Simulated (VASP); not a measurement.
# C in VASP: further runs

C is run at these levels: PBE+D3(BJ); tasks: single point.

Program: VASP 6.6.1. These are calculated values, not measurements. Logs are shortened: lines on timing, memory, paths and dates and some standing lists are left out, and cuts for length are marked.

## 1. The cell of the first run

The cell holds a slab with vacuum, 4 atoms: a = 2.603 Å, b = 2.603 Å, c = 21.466 Å, α = 90.00°, β = 90.00°, γ = 120.00°.

## 2. Single point, PBE+D3(BJ)

Input file INCAR:

```
PREC = Accurate ; ENCUT = 600
EDIFF = 1E-6 ; ISMEAR = 0
SIGMA = 0.15 ; LREAL = F
LASPH = T ; NELM = 120
ALGO = Normal ; ISIF = 2
LWAVE = F ; LCHARG = F
GGA = PE ; IVDW = 12
NBANDS = 16 ; GGA_COMPAT = F
```

Input file KPOINTS:

```
regular mesh
0
Gamma
  24 24 4
```

Input file POSCAR:

```
C
1.0
    2.6025023951      0.0000000000      0.0000000000
   -1.3012511975      2.2538331876      0.0000000000
    0.0000000000      0.0000000000     21.4658837155
C
4
Direct
    0.0000000000      0.0000000000      0.5711557753
    0.0000000000      0.0000000000      0.4288442247
    0.3333333333      0.6666666667      0.4288237756
    0.6666666667      0.3333333333      0.5711762244
```

Potentials or basis: VASP PAW PBE potentials, release 64 (C).

On the command line:

```sh
cat potpaw_PBE.64/C/POTCAR > POTCAR
mpirun -np 1 vasp_std > vasp.out
```

OUTCAR:

```text
PREC = Accurate
   ENCUT = 600
   EDIFF = 1E-6
   ISMEAR = 0
   LREAL = F
   LASPH = T
   NELM = 120
   ISIF = 2
   GGA = PE
   IVDW = 12
 IVDW          = 12

 ion  position               nearest neighbor table
   1  0.000  0.000  0.571-   4 1.50   4 1.50   4 1.50
   2  0.000  0.000  0.429-   3 1.50   3 1.50   3 1.50
   3  0.333  0.667  0.429-   2 1.50   2 1.50   2 1.50
   4  0.667  0.333  0.571-   1 1.50   1 1.50   1 1.50

  LATTYP: Found a hexagonal cell.
 ALAT       =     2.6025023951
 C/A-ratio  =     8.2481705899

  Lattice vectors:

 A1 = (   2.6025023951,   0.0000000000,   0.0000000000)
 A2 = (  -1.3012511975,   2.2538331876,   0.0000000000)
 A3 = (   0.0000000000,   0.0000000000,  21.4658837155)

Analysis of symmetry for initial positions (statically):
=====================================================================
 Subroutine PRICEL returns:
 Original cell was already a primitive cell.

 Routine SETGRP: Setting up the symmetry group for a
 hexagonal supercell.

 Subroutine GETGRP returns: Found 12 space group operations
 (whereof 12 operations were pure point group operations)
 out of a pool of 24 trial point group operations.

The static configuration has the point symmetry D_3d.

Analysis of symmetry for dynamics (positions and initial velocities):
=====================================================================
 Subroutine PRICEL returns:
 Original cell was already a primitive cell.

 Routine SETGRP: Setting up the symmetry group for a
 hexagonal supercell.

 Subroutine GETGRP returns: Found 12 space group operations
 (whereof 12 operations were pure point group operations)
 out of a pool of 24 trial point group operations.

The dynamic configuration has the point symmetry D_3d.

 Subroutine INISYM returns: Found 12 space group operations
 (whereof 12 operations are pure point group operations),
 and found     1 'primitive' translations

----------------------------------------------------------------------------------------

                                     Primitive cell

  volume of cell :     125.9104

  direct lattice vectors                    reciprocal lattice vectors
     2.602502395  0.000000000  0.000000000     0.384245564  0.221844280  0.000000000
    -1.301251198  2.253833188  0.000000000     0.000000000  0.443688559  0.000000000
     0.000000000  0.000000000 21.465883715     0.000000000  0.000000000  0.046585550

  length of vectors
     2.602502395  2.602502395 21.465883715     0.443688559  0.443688559  0.046585550

  position of ions in fractional coordinates (direct lattice)
     0.000000000  0.000000000  0.571155775
     0.000000000  0.000000000  0.428844225
     0.333333333  0.666666667  0.428823776
     0.666666667  0.333333333  0.571176224

  ion indices of the primitive-cell ions
   primitive index   ion index
                 1           1
                 2           2
                 3           3
                 4           4

----------------------------------------------------------------------------------------

 KPOINTS: regular mesh

Automatic generation of k-mesh.
 Grid dimensions read from file:
 generate k-points for:   24   24    4

 Generating k-lattice:

  Cartesian coordinates                     Fractional coordinates (reciprocal lattice)
     0.016010232  0.009243512  0.000000000     0.041666667  0.000000000  0.000000000
     0.000000000  0.018487023  0.000000000     0.000000000  0.041666667  0.000000000
     0.000000000  0.000000000  0.011646388     0.000000000  0.000000000  0.250000000

  Length of vectors
     0.018487023  0.018487023  0.011646388

  Shift w.r.t. Gamma in fractional coordinates (k-lattice)
     0.000000000  0.000000000  0.000000000

 Subroutine IBZKPT returns following result:
 ===========================================

 Found    231 irreducible k-points:

 Following reciprocal coordinates:
            Coordinates               Weight
  0.000000  0.000000  0.000000      1.000000
  0.041667 -0.000000  0.000000      6.000000
  0.083333  0.000000  0.000000      6.000000
  0.125000  0.000000  0.000000      6.000000
  0.166667 -0.000000  0.000000      6.000000
  0.208333 -0.000000  0.000000      6.000000
[... 16 lines left out ...]
  0.416667  0.041667  0.000000     12.000000
  0.458333  0.041667  0.000000     12.000000
 [... further k-points ...]
   k-points           NKPTS =    231   k-points in BZ     NKDIM =    231   number of bands    NBANDS=     16
   number of dos      NEDOS =    301   number of ions     NIONS =      4
   total plane-waves  NPLWV = 103680
   dimension x,y,z NGX =    24 NGY =   24 NGZ =  180
   dimension x,y,z NGXF=    48 NGYF=   48 NGZF=  360
   ions per type =               4
   NGX,Y,Z   is equivalent  to a cutoff of  15.33, 15.33, 13.94 a.u.
   NGXF,Y,Z  is equivalent  to a cutoff of  30.66, 30.66, 27.88 a.u.
 SYSTEM =  unknown system
   PREC   = accura    normal or accurate (medium, high low for compatibility)
   ISTART =      0    job   : 0-new  1-cont  2-samecut
   ICHARG =      2    charge: 1-file 2-atom 10-const
   ISPIN  =      1    spin polarized calculation?
   LNONCOLLINEAR =      F non collinear calculations
   LSORBIT =      F    spin-orbit coupling
   LASPH  =      T    aspherical Exc in radial PAW
   ENCUT  =  600.0 eV  44.10 Ry    6.64 a.u.   5.20  5.20 42.87*2*pi/ulx,y,z
   NELM   =    120;   NELMIN=  2; NELMDL= -5     # of ELM steps
   EDIFF  = 0.1E-05   stopping-criterion for ELM
   LREAL  =      F    real-space projection
   EDIFFG = 0.1E-04   stopping-criterion for IOM
   NSW    =      0    number of steps for IOM
   IBRION =     -1    ionic relax: 0-MD 1-quasi-New 2-CG
   NFREE  =      0    steps in history (QN), initial steepest desc. (CG)
   ISIF   =      2    stress and relaxation
   ISYM   =      2    0-nonsym 1-usesym 2-fastsym
   POTIM  = 0.5000    time-step for ionic-motion
   TEBEG  =    0.0;   TEEND  =   0.0 temperature during run
   PSTRESS=    0.0 pullay stress
   NELECT =      16.0000    total number of electrons
   NUPDOWN=      -1.0000    fix difference up-down
   EMIN   =  10.00;   EMAX   =-10.00  energy-range for DOS
   EFERMI =   0.00;   METHOD = LEGACY
   ISMEAR =     0;   SIGMA  =   0.15  broadening in eV -4-tet -1-fermi 0-gaus
   EFERMI_NEDOS =   21; number of points for ismear=-14 and -15
   IALGO  =     38    algorithm
   IMIX   =      4    mixing-type and parameters
     AMIX     =   0.40;   BMIX     =  1.00
     AMIX_MAG =   1.60;   BMIX_MAG =  1.00
  volume/ion in A,a.u.               =      31.48       212.42
  Fermi-wavevector in a.u.,A,eV,Ry     =   0.823053  1.555344  9.216799  0.677416
  Thomas-Fermi vector in A             =   1.934495
   LORBIT       =      0    0 simple, 1 ext, 2 COOP (PROOUT), +10 PAW based schemes
   GGA     = PE    functional components
   LHFCALC =     F    Hartree Fock is set to
   AEXX    =    0.0000 exact exchange contribution
   IVDW    =    12    specifies the selected vdW correction
   LEPSILON=     F    determine dielectric tensor
   LRPA    =     F    only Hartree local field effects (RPA)
 non-spin polarized calculation
 Gauss-broadening in eV      SIGMA  =   0.15
  energy-cutoff  :      600.00
  volume of cell :      125.91
 maximum number of plane-waves:      4239
 NGX is ok and might be reduce to    24

 number of electron      16.0000000 magnetization

 Free energy of the ion-electron system (eV)
  ---------------------------------------------------
  ext. energy  EPLUGINS =         0.00000000
  ---------------------------------------------------
  free energy    TOTEN  =       -36.10922183 eV

  energy without entropy =      -36.10859864  energy(sigma->0) =      -36.10891023

 E-fermi :  -2.1081     XC(G=0):  -3.4906

 val. band max:       -2.1099913500   @ k =   0.3333   0.3333   0.5000
 cond. band min:      -1.7087455018   @ k =   0.3333   0.2917   0.5000
 fundamental gap:      0.4012458482
 Fermi energy:        -2.1080807983

 k-point     1 :       0.0000    0.0000    0.0000
  band No.  band energies     occupation
      1     -20.5034      2.00000
      2     -20.1845      2.00000
      3      -9.4071      2.00000
      4      -7.8484      2.00000
      5      -5.1564      2.00000
      6      -5.1564      2.00000
[... 8 lines left out ...]
     15       5.2001      0.00000
     16       5.2657      0.00000

 k-point     2 :       0.0417   -0.0000    0.0000
  band No.  band energies     occupation
      1     -20.4659      2.00000
      2     -20.1477      2.00000
      3      -9.3633      2.00000
      4      -7.8070      2.00000
      5      -5.3214      2.00000
      6      -5.2855      2.00000
[... 8 lines left out ...]
     15       5.2828      0.00000
     16       5.3514      0.00000

 k-point     3 :       0.0833    0.0000    0.0000
  band No.  band energies     occupation
      1     -20.3533      2.00000
      2     -20.0370      2.00000
      3      -9.2321      2.00000
      4      -7.6830      2.00000
      5      -5.7870      2.00000
      6      -5.7368      2.00000
[... 8 lines left out ...]
     15       5.2918      0.00000
     16       5.7896      0.00000

 k-point     4 :       0.1250    0.0000    0.0000
  band No.  band energies     occupation
      1     -20.1662      2.00000
      2     -19.8532      2.00000
      3      -9.0143      2.00000
      4      -7.4778      2.00000
      5      -6.4852      2.00000
      6      -6.4169      2.00000
[... 8 lines left out ...]
     15       5.2317      0.00000
     16       6.3674      0.00000
[... 324 lines left out ...]
 k-point    22 :       0.3750    0.0417    0.0000
  band No.  band energies     occupation
      1     -17.2004      2.00000
      2     -16.9448      2.00000
      3     -12.7570      2.00000
      4     -12.5770      2.00000
      5      -7.9893      2.00000
      6      -7.9056      2.00000
[... 8 lines left out ...]
     15       7.4957      0.00000
     16       8.3892      0.00000

 k-point    23 :       0.4167    0.0417    0.0000
  band No.  band energies     occupation
      1     -16.5425      2.00000
      2     -16.3108      2.00000
      3     -13.6225      2.00000
      4     -13.4412      2.00000
      5      -8.1312      2.00000
      6      -8.0462      2.00000
[... 8 lines left out ...]
     15       8.5113      0.00000
     16       9.3708      0.00000

 k-point    24 :       0.4583    0.0417    0.0000
  band No.  band energies     occupation
      1     -15.9568      2.00000
      2     -15.7896      2.00000
      3     -14.2630      2.00000
      4     -14.1290      2.00000
      5      -8.2029      2.00000
      6      -8.1172      2.00000
[... 8 lines left out ...]
     15       9.4926      0.00000
     16       9.6191      0.00000

 [... further k-points ...]

------------------------ aborting loop because EDIFF is reached ----------------------------------------

 Edisp (eV)   -0.47844

 E8    (eV) :    -0.1450

  FORCE on cell =-STRESS in cart. coord.  units (eV):
  Direction    XX          YY          ZZ          XY          YZ          ZX
  --------------------------------------------------------------------------------------
  -------------------------------------------------------------------------------------
  Total     -13.31381   -13.31381     0.64053    -0.00000     0.00000    -0.00000
  in kB    -169.41481  -169.41481     8.15060    -0.00000     0.00000    -0.00000
  external pressure =     -110.23 kB  Pullay stress =        0.00 kB

 VOLUME and BASIS-vectors are now :
 -----------------------------------------------------------------------------
  energy-cutoff  :      600.00
  volume of cell :      125.91
      direct lattice vectors                 reciprocal lattice vectors
     2.602502395  0.000000000  0.000000000     0.384245564  0.221844280  0.000000000
    -1.301251198  2.253833188  0.000000000     0.000000000  0.443688559  0.000000000
     0.000000000  0.000000000 21.465883715     0.000000000  0.000000000  0.046585550

 POSITION                                       TOTAL-FORCE (eV/Angst)
 -----------------------------------------------------------------------------------
      0.00000      0.00000     12.26036         0.000000      0.000000      0.092557
      0.00000      0.00000      9.20552        -0.000000     -0.000000     -0.092557
     -0.00000      1.50256      9.20508         0.000000     -0.000000     -0.138616
      1.30125      0.75128     12.26080        -0.000000      0.000000      0.138616
 -----------------------------------------------------------------------------------
    total drift:                               -0.000000      0.000000      0.000000

  FREE ENERGIE OF THE ION-ELECTRON SYSTEM (eV)
  ---------------------------------------------------
  free  energy   TOTEN  =       -36.5876607421 eV

  energy  without entropy=      -36.5870375520  energy(sigma->0) =      -36.58734915
```

Run time: 10 min. Hardware: 1 thread of Intel Xeon Platinum 8259CL at 2.50GHz (Skylake/Cascade Lake), shared host; peak memory 0.61 GiB.

What came out:

```yaml
Free_energy: -36.5877 eV
Largest_force: 0.139 eV/Å
Band_gap_on_the_k_mesh: zero (filled and empty bands touch)
Dispersion_energy_per_atom: -0.120 eV
```

Forces in eV/Å, atoms in the order of the input:
```
C    0.000  0.000  0.093
C    0.000  0.000 -0.093
C    0.000  0.000 -0.139
C    0.000  0.000  0.139
```

Caveat: there is no dipole correction, which matters where the two faces differ.

## 3. Single point, PBE+D3(BJ)

Input file INCAR:

```
SYSTEM = C
ALGO     = Normal         ! electronic algorithm
EDIFF    = 1E-6           ! SCF threshold, eV
ENCUT    = 600            ! plane-wave cutoff, eV
GGA      = PE             ! functional
GGA_COMPAT= .False.      
ISIF     = 2              ! what is computed and relaxed
ISMEAR   = 0              ! smearing method
IVDW     = 12             ! dispersion correction
LASPH    = .True.         ! aspherical terms in the spheres
LCHARG   = .False.        ! write CHGCAR
LREAL    = .False.        ! projectors in reciprocal space
LWAVE    = .False.        ! write WAVECAR
NBANDS   = 16             ! bands
NELM     = 120            ! most SCF steps
PREC     = Accurate       ! precision mode
SIGMA    = 0.15           ! smearing width, eV
```

Input file KPOINTS:

```
k-points
0
Gamma
  24 24 4
  0 0 0
```

Input file POSCAR:

```
C
1.0
    2.3199058734      0.0000000000      0.0000000000
   -1.1599529367      2.0090974208      0.0000000000
    0.0000000000      0.0000000000     27.0140885598
C
4
Direct
    0.0000000000      0.0000000000      0.5711557753
    0.0000000000      0.0000000000      0.4288442247
    0.3333333333      0.6666666667      0.4288237756
    0.6666666667      0.3333333333      0.5711762244
```

Potentials or basis: VASP PAW PBE potentials, release 64 (C).

On the command line:

```sh
cat potpaw_PBE.64/C/POTCAR > POTCAR
mpirun -np 1 vasp_std > vasp.out
```

Wall time 11 min (1 thread of Intel Xeon Platinum 8259CL at 2.50GHz (Skylake/Cascade Lake), shared host); peak memory 0.58 GiB.

It converged, with:

```yaml
Free_energy: -36.1673 eV
Largest_force: 0.033 eV/Å
Band_gap_on_the_k_mesh: zero (filled and empty bands touch)
Dispersion_energy_per_atom: -0.101 eV
```

Forces in eV/Å, atoms in the order of the input:
```
C    0.000  0.000 -0.019
C    0.000  0.000  0.019
C    0.000  0.000  0.033
C    0.000  0.000 -0.033
```

Levels at points of the mesh, in eV from the Fermi level:
```csv
k point,band 5,band 6,band 7,band 8,band 9,band 10,band 11,band 12
"(0.00, 0.00, 0.00)",-2.92,-2.92,-2.92,-2.92,2.68,3.15,3.69,4.24
"(0.50, 0.00, 0.00)",-6.92,-6.92,-2.81,-2.68,1.65,1.84,9.24,9.30
"(0.00, 0.00, 0.50)",-2.92,-2.92,-2.92,-2.92,2.68,3.14,3.75,4.03
"(0.50, 0.00, 0.50)",-6.92,-6.92,-2.81,-2.68,1.65,1.84,9.24,9.30
```

Caveat: there is no dipole correction, which matters where the two faces differ.

## 4. Single point, PBE+D3(BJ)

Input file INCAR:

```
SYSTEM = C
ALGO = Normal ; EDIFF = 1E-6
ENCUT = 600 ; GGA = PE
GGA_COMPAT = .False. ; ISIF = 2
ISMEAR = 0 ; IVDW = 12
LASPH = .True. ; LCHARG = .False.
LREAL = .False. ; LWAVE = .False.
NBANDS = 16 ; NELM = 120
PREC = Accurate ; SIGMA = 0.15
```

KPOINTS is that of step 3.

Input file POSCAR:

```
C
1.0
    2.5347482817      0.0000000000      0.0000000000
   -1.2673741408      2.1951564042      0.0000000000
    0.0000000000      0.0000000000     22.6287921550
C
4
Direct
    0.0000000000      0.0000000000      0.5711557753
    0.0000000000      0.0000000000      0.4288442247
    0.3333333333      0.6666666667      0.4288237756
    0.6666666667      0.3333333333      0.5711762244
```

On the command line:

```sh
cat potpaw_PBE.64/C/POTCAR > POTCAR
mpirun -np 1 vasp_std > vasp.out
```

It took 9.5 min on 1 thread of Intel Xeon Platinum 8259CL at 2.50GHz (Skylake/Cascade Lake), shared host; peak memory 0.57 GiB.

Results (log left out):

```
Free energy                : -37.1561 eV
Largest force              : 0.051 eV/Å
Band gap on the k mesh     : zero (filled and empty bands touch)
Dispersion energy per atom : -0.120 eV
```

Forces on the atoms (eV/Å):
```
C    0.000  0.000  0.037
C    0.000  0.000 -0.037
C    0.000  0.000 -0.051
C    0.000  0.000  0.051
```

Levels at points of the mesh, in eV from the Fermi level:
```csv
k point,band 6,band 7,band 8,band 9,band 10,band 11
"(0.00, 0.00, 0.00)",-3.05,-3.03,-3.03,3.74,4.08,4.63
"(0.50, 0.00, 0.00)",-6.14,-2.45,-1.99,1.51,1.89,6.47
"(0.00, 0.00, 0.50)",-3.05,-3.03,-3.03,3.75,4.06,4.71
"(0.50, 0.00, 0.50)",-6.14,-2.45,-1.99,1.51,1.89,6.47
```

Caveat: there is no dipole correction, which matters where the two faces differ.

## 5. Overview

| cell | gap on the mesh (eV) | largest force (eV/Å) |
| --- | --- | --- |
| a = 2.603, b = 2.603, c = 21.466 Å, angles 90.0, 90.0, 120.0°, 4 atoms | none | 0.14 |
| a = 2.320, b = 2.320, c = 27.014 Å, angles 90.0, 90.0, 120.0°, 4 atoms | none | 0.03 |
| a = 2.535, b = 2.535, c = 22.629 Å, angles 90.0, 90.0, 120.0°, 4 atoms | none | 0.05 |

Alike in all rows: task single point; level PBE+D3(BJ); potentials or basis VASP PAW PBE potentials, release 64 (C); no spin polarisation; k mesh 24 × 24 × 4; cutoff (eV) 600; smearing gaussian 0.15 eV.

Caveats: there is no dipole correction, which matters where the two faces differ.

Total energies depend on the potentials used, so only differences within one code and one set of settings carry meaning.

The gap in the log of VASP goes by the Fermi energy; the results here count the filled bands.